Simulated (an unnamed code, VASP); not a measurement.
# One calculation of Si10C10Cl, two programs

```xyz
42
Lattice="6.1660 0.0000 0.0000 0.0000 8.7200 0.0000 0.0000 0.0000 21.6660" Properties=species:S:1:pos:R:3 pbc="T T T"
Si    0.0000    0.0000    2.5000
Si    4.6245    2.1800    4.0415
Si    1.5415    2.1800    4.0415
Si    3.0830    0.0000    2.5000
Si    3.0866    0.0455    5.5619
Si    1.5552    2.2051    7.1842
Si    4.6153    2.1975    7.2006
Si    6.1666    0.0463    5.5612
Si    6.1822    0.1871    8.4135
Si    3.0757    0.1959    8.4253
Si    0.0000    4.3600    2.5000
Si    4.6245    6.5400    4.0415
Si    1.5415    6.5400    4.0415
Si    3.0830    4.3600    2.5000
Si    3.0945    4.3723    5.5912
Si    1.5508    6.5681    7.0570
Si    4.6300    6.5349    7.1608
Si    6.1541    4.3872    5.5571
Si    6.0974    4.5887    8.4283
Si    3.1431    4.4346    8.6994
C     0.0000    3.2700    4.0415
C     3.0830    3.2700    4.0415
C     4.6245    1.0900    2.5000
C     1.5415    1.0900    2.5000
C     3.0770    3.3000    7.1723
C     6.1760    3.2786    7.1409
C     1.5436    1.1258    5.5959
C     4.6260    1.1305    5.6034
C     4.6334    1.0296    8.6427
C     1.5410    1.0664    8.6244
C     0.0000    7.6300    4.0415
C     3.0830    7.6300    4.0415
C     4.6245    5.4500    2.5000
C     1.5415    5.4500    2.5000
C     3.0890    7.6075    7.1102
C     6.1722    7.6051    7.0965
C     1.5433    5.4408    5.5813
C     4.6210    5.4665    5.5871
C     4.6192    5.4871    8.6823
C     1.5490    5.4798    8.6414
Cl    3.0308    3.4678   10.5223
Cl    1.5053    6.6727   10.0050
```

Alike in both runs: task single point; functional PBE; dispersion D4; k mesh 3 × 2 × 1; occupations gaussian, width 0.03 eV; no spin polarisation.

|  | VASP | unnamed code |
| --- | --- | --- |
| version | VASP 6.6.1 | unnamed code |
| potentials or method | VASP PAW PBE potentials, release 64 (Si, C, Cl) | scalar-relativistic, plane waves, PAW |
| plane-wave cutoff (eV) | 520 | 420 |
| valence electrons in the cell | 174 | 174 |

```tsv
	VASP	unnamed code	unnamed code less VASP
rms of the force components (eV/Å)	0.696	0.699	+0.0023
```

The unnamed code's warnings: dispersion switch in reach.

The k mesh is coarse, so the values compare programs but aren't converged.

Time and hardware:

|  | VASP | unnamed code |
| --- | --- | --- |
| wall time | not given | 49 s |
| run on | 1 core | 4 threads |
| processor | Intel Xeon 8259CL | AMD EPYC (Zen 3) |
| launch command | `mpirun -np 1 vasp_std > vasp.out` | `dft run input.yaml --threads 4 --pin off --max-ram 8192MiB --backend cpu --events-out ev --progress --plain --runs-dir out` |

Each run was timed once on a shared host, so it is rough. A run may also have computed things that aren't shown. The unnamed code was a development build. These times show the scale of the cost.
